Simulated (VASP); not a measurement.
# V (Im-3m) in VASP: relaxation of cell and atoms with LDA

Aim: the relaxation of cell and atoms of V with LDA.

All numbers are computed with VASP 6.6.1; they aren't measurements. Logs are shortened: lines on timing, memory, paths and dates and some standing lists are left out, and cuts for length are marked.

**1. The cell of the first run**

Symmetry: Im-3m, No. 229, cubic system. The conventional cell has a = 2.997 Å, b = 2.997 Å, c = 2.997 Å, α = 90.00°, β = 90.00°, γ = 90.00°. Within 3.4 Å of V (site symmetry m-3m) lie 14 V at 2.60 to 3.00 Å.

**2. Relaxation of cell and atoms, LDA**

INCAR reads:

```
SYSTEM = V
  ALGO = Normal
  EDIFF = 1E-7
  EDIFFG = -0.005
  ENCUT = 500
  GGA_COMPAT = .FALSE.
  IBRION = 2
  ISIF = 3
  ISMEAR = 0
  LASPH = .TRUE.
  LCHARG = .FALSE.
  LREAL = .FALSE.
  LWAVE = .FALSE.
  NELM = 120
  NELMIN = 4
  NSW = 70
  PREC = Accurate
  SIGMA = 0.1
```

KPOINTS reads:

```
k-points
0
G
  20 20 20
  0 0 0
```

POSCAR reads:

```
V
1.0
   -1.4986106527      1.4986106527      1.4986106527
    1.4986106527     -1.4986106527      1.4986106527
    1.4986106527      1.4986106527     -1.4986106527
V
1
Direct
    0.0000000000      0.0000000000      0.0000000000
```

Potentials or basis: VASP PAW LDA potentials, release 64 (V_sv).

Started as:

```
cat potpaw_LDA.64/V_sv/POTCAR > POTCAR
mpirun -np 1 vasp_std > vasp.out
```

OUTCAR:

```text
SYSTEM = V
   EDIFF = 1E-7
   EDIFFG = -0.005
   ENCUT = 500
   IBRION = 2
   ISIF = 3
   ISMEAR = 0
   LASPH = .TRUE.
   LREAL = .FALSE.
   NELM = 120
   NELMIN = 4
   NSW = 70
   PREC = Accurate

 ion  position               nearest neighbor table
   1  0.000  0.000  0.000-

  LATTYP: Found a body centered cubic cell.
 ALAT       =     2.9972213054

  Lattice vectors:

 A1 = (  -1.4986106527,   1.4986106527,   1.4986106527)
 A2 = (   1.4986106527,  -1.4986106527,   1.4986106527)
 A3 = (   1.4986106527,   1.4986106527,  -1.4986106527)

Analysis of symmetry for initial positions (statically):
=====================================================================
 Subroutine PRICEL returns:
 Original cell was already a primitive cell.

 Routine SETGRP: Setting up the symmetry group for a
 body centered cubic supercell.

 Subroutine GETGRP returns: Found 48 space group operations
 (whereof 48 operations were pure point group operations)
 out of a pool of 48 trial point group operations.

The static configuration has the point symmetry O_h .

Analysis of symmetry for dynamics (positions and initial velocities):
=====================================================================
 Subroutine PRICEL returns:
 Original cell was already a primitive cell.

 Routine SETGRP: Setting up the symmetry group for a
 body centered cubic supercell.

 Subroutine GETGRP returns: Found 48 space group operations
 (whereof 48 operations were pure point group operations)
 out of a pool of 48 trial point group operations.

The dynamic configuration has the point symmetry O_h .

 Subroutine INISYM returns: Found 48 space group operations
 (whereof 48 operations are pure point group operations),
 and found     1 'primitive' translations

----------------------------------------------------------------------------------------

                                     Primitive cell

  volume of cell :      13.4625

  direct lattice vectors                    reciprocal lattice vectors
    -1.498610653  1.498610653  1.498610653     0.000000000  0.333642363  0.333642363
     1.498610653 -1.498610653  1.498610653     0.333642363  0.000000000  0.333642363
     1.498610653  1.498610653 -1.498610653     0.333642363  0.333642363  0.000000000

  length of vectors
     2.595669791  2.595669791  2.595669791     0.471841555  0.471841555  0.471841555

  position of ions in fractional coordinates (direct lattice)
     0.000000000  0.000000000  0.000000000

  ion indices of the primitive-cell ions
   primitive index   ion index
                 1           1

----------------------------------------------------------------------------------------

 KPOINTS: k-points

Automatic generation of k-mesh.
[... 59 lines left out ...]
   ICHARG =      2    charge: 1-file 2-atom 10-const
   ISPIN  =      1    spin polarized calculation?
   LNONCOLLINEAR =      F non collinear calculations
   LSORBIT =      F    spin-orbit coupling
   LASPH  =      T    aspherical Exc in radial PAW
   ENCUT  =  500.0 eV  36.75 Ry    6.06 a.u.   4.73  4.73  4.73*2*pi/ulx,y,z
   NELM   =    120;   NELMIN=  4; NELMDL= -5     # of ELM steps
   EDIFF  = 0.1E-06   stopping-criterion for ELM
   LREAL  =      F    real-space projection
   EDIFFG = -.5E-02   stopping-criterion for IOM
   NSW    =     70    number of steps for IOM
   IBRION =      2    ionic relax: 0-MD 1-quasi-New 2-CG
   NFREE  =      1    steps in history (QN), initial steepest desc. (CG)
   ISIF   =      3    stress and relaxation
   ISYM   =      2    0-nonsym 1-usesym 2-fastsym
   POTIM  = 0.5000    time-step for ionic-motion
   TEBEG  =    0.0;   TEEND  =   0.0 temperature during run
   PSTRESS=    0.0 pullay stress
   NELECT =      13.0000    total number of electrons
   NUPDOWN=      -1.0000    fix difference up-down
   EMIN   =  10.00;   EMAX   =-10.00  energy-range for DOS
   EFERMI =   0.00;   METHOD = LEGACY
   ISMEAR =     0;   SIGMA  =   0.10  broadening in eV -4-tet -1-fermi 0-gaus
   EFERMI_NEDOS =   21; number of points for ismear=-14 and -15
   IALGO  =     38    algorithm
   IMIX   =      4    mixing-type and parameters
     AMIX     =   0.40;   BMIX     =  1.00
     AMIX_MAG =   1.60;   BMIX_MAG =  1.00
  volume/ion in A,a.u.               =      13.46        90.85
  Fermi-wavevector in a.u.,A,eV,Ry     =   1.618131  3.057825 35.624807  2.618349
  Thomas-Fermi vector in A             =   2.712444
   LORBIT       =      0    0 simple, 1 ext, 2 COOP (PROOUT), +10 PAW based schemes
   GGA     = CA    functional components
   LHFCALC =     F    Hartree Fock is set to
   AEXX    =    0.0000 exact exchange contribution
   IVDW    =     0    specifies the selected vdW correction
   LEPSILON=     F    determine dielectric tensor
   LRPA    =     F    only Hartree local field effects (RPA)
 conjugate gradient relaxation of ions
 non-spin polarized calculation
 Gauss-broadening in eV      SIGMA  =   0.10
  energy-cutoff  :      500.00
  volume of cell :       13.46
 maximum number of plane-waves:       370
   NGX =  9   NGY =  9   NGZ =  9

--------------------------------------- Ionic step        1  -------------------------------------------

 number of electron      12.9999990 magnetization

 Free energy of the ion-electron system (eV)
  ---------------------------------------------------
  ext. energy  EPLUGINS =         0.00000000
  ---------------------------------------------------
  free energy    TOTEN  =        -9.91594946 eV

  energy without entropy =       -9.90702740  energy(sigma->0) =       -9.91148843

 E-fermi :   9.4832     XC(G=0): -13.2296

 val. band max:        9.4801986176   @ k =   0.3000   0.0000   0.0000
 cond. band min:       9.4898409455   @ k =   0.1000   0.1000   0.0000
 fundamental gap:      0.0096423279
 Fermi energy:         9.4831805319

 k-point     1 :       0.0000    0.0000    0.0000
  band No.  band energies     occupation
      1     -53.4733      2.00000
      2     -27.1761      2.00000
      3     -27.1761      2.00000
      4     -27.1761      2.00000
      5       2.9728      2.00000
      6       9.8737      0.00000
      7       9.8737      0.00000
      8       9.8737      0.00000
      9      11.8682      0.00000
     10      11.8682      0.00000
[... 403 lines left out ...]
--------------------------------------- Ionic step        4  -------------------------------------------

 number of electron      13.0000011 magnetization

 Free energy of the ion-electron system (eV)
  ---------------------------------------------------
  ext. energy  EPLUGINS =         0.00000000
  ---------------------------------------------------
  free energy    TOTEN  =        -9.95390718 eV

  energy without entropy =       -9.94555305  energy(sigma->0) =       -9.94973012

 E-fermi :  10.3769     XC(G=0): -13.6134

 val. band max:       10.3755685524   @ k =   0.3000   0.1000   0.0000
 cond. band min:      10.3811846968   @ k =   0.1500   0.0000   0.0000
 fundamental gap:      0.0056161444
 Fermi energy:        10.3768710411

 k-point     1 :       0.0000    0.0000    0.0000
  band No.  band energies     occupation
      1     -52.5151      2.00000
      2     -26.0875      2.00000
      3     -26.0875      2.00000
      4     -26.0875      2.00000
      5       3.7306      2.00000
      6      10.7741      0.00000
      7      10.7741      0.00000
      8      10.7741      0.00000
      9      12.9517      0.00000
     10      12.9517      0.00000
[... 327 lines left out ...]
  FREE ENERGIE OF THE ION-ELECTRON SYSTEM (eV)
  ---------------------------------------------------
  free  energy   TOTEN  =        -9.9539071804 eV

  energy  without entropy=       -9.9455530541  energy(sigma->0) =       -9.94973012

 reached required accuracy - stopping structural energy minimisation
```

OSZICAR:

```text
N       E                     dE             d eps       ncg     rms          rms(c)
DAV:   1     0.834125274427E+02    0.83413E+02   -0.71352E+03  5120   0.138E+03
DAV:   2    -0.990813816177E+01   -0.93321E+02   -0.91528E+02  5264   0.364E+02
[... 29 lines left out ...]
   3 F= -.99538872E+01 E0= -.99497030E+01  d E =-.379377E-01
       N       E                     dE             d eps       ncg     rms          rms(c)
DAV:   1    -0.995435912873E+01   -0.47197E-03   -0.96460E-03  5120   0.177E+00    0.246E-01
DAV:   2    -0.995391601893E+01    0.44311E-03   -0.19559E-03  5136   0.670E-01    0.479E-02
DAV:   3    -0.995390994225E+01    0.60767E-05   -0.58669E-06  5120   0.358E-02    0.275E-02
DAV:   4    -0.995390716492E+01    0.27773E-05   -0.42539E-06  5126   0.264E-02    0.174E-03
DAV:   5    -0.995390718040E+01   -0.15488E-07   -0.60313E-08  2608   0.380E-03
   4 F= -.99539072E+01 E0= -.99497301E+01  d E =-.379577E-01
```

Wall time 41 s (1 thread of Intel Xeon 8481C, shared host); peak memory 0.15 GiB.

Results:

| Item | Value |
| --- | --- |
| Free energy | -9.9539 eV |
| Relaxed volume | 12.57 Å³/atom |
| Relaxed cell | a = 2.537 Å, b = 2.537 Å, c = 2.537 Å, α = 109.47°, β = 109.47°, γ = 109.47° |
| Space group after relaxing (to 0.1 Å) | Im-3m (No. 229) |
| Energy gained by relaxing | 38.0 meV/atom |
| Ionic steps | 4 |
| Pressure after relaxing | 0.0 GPa |
| Band gap on the k mesh | zero (an odd number of electrons rules out a gap without spin polarisation) |

The path:
```csv
step,energy change (eV),largest force (eV/Å),pressure (GPa),volume (Å³)
1,0.0000,0.0000,-12.87,13.46
2,0.0347,0.0000,22.72,11.46
3,-0.0379,0.0000,-0.33,12.58
4,-0.0380,0.0000,-0.02,12.57
```

Final structure:
```
CELL_PARAMETERS angstrom
-1.46456 1.46456 1.46456
1.46456 -1.46456 1.46456
1.46456 1.46456 -1.46456
ATOMIC_POSITIONS crystal
V 0.00000 0.00000 0.00000
```

Levels at points of the mesh, in eV from the Fermi level:
```
           k point  band 2  band 3  band 4  band 5  band 6  band 7  band 8  band 9  band 10
(0.00, 0.00, 0.00)  -36.46  -36.46  -36.46   -6.65    0.40    0.40    0.40    2.57     2.57
(0.50, 0.00, 0.00)  -37.62  -36.82  -36.48   -3.42   -1.30    2.01    2.60    2.98     4.51
(0.50, 0.50, 0.50)  -37.24  -37.24  -37.24   -3.35   -3.35    4.07    4.07    4.07    10.90
```

LDA usually gives volumes a few per cent too small. Zero-point motion and thermal expansion aren't in these numbers.
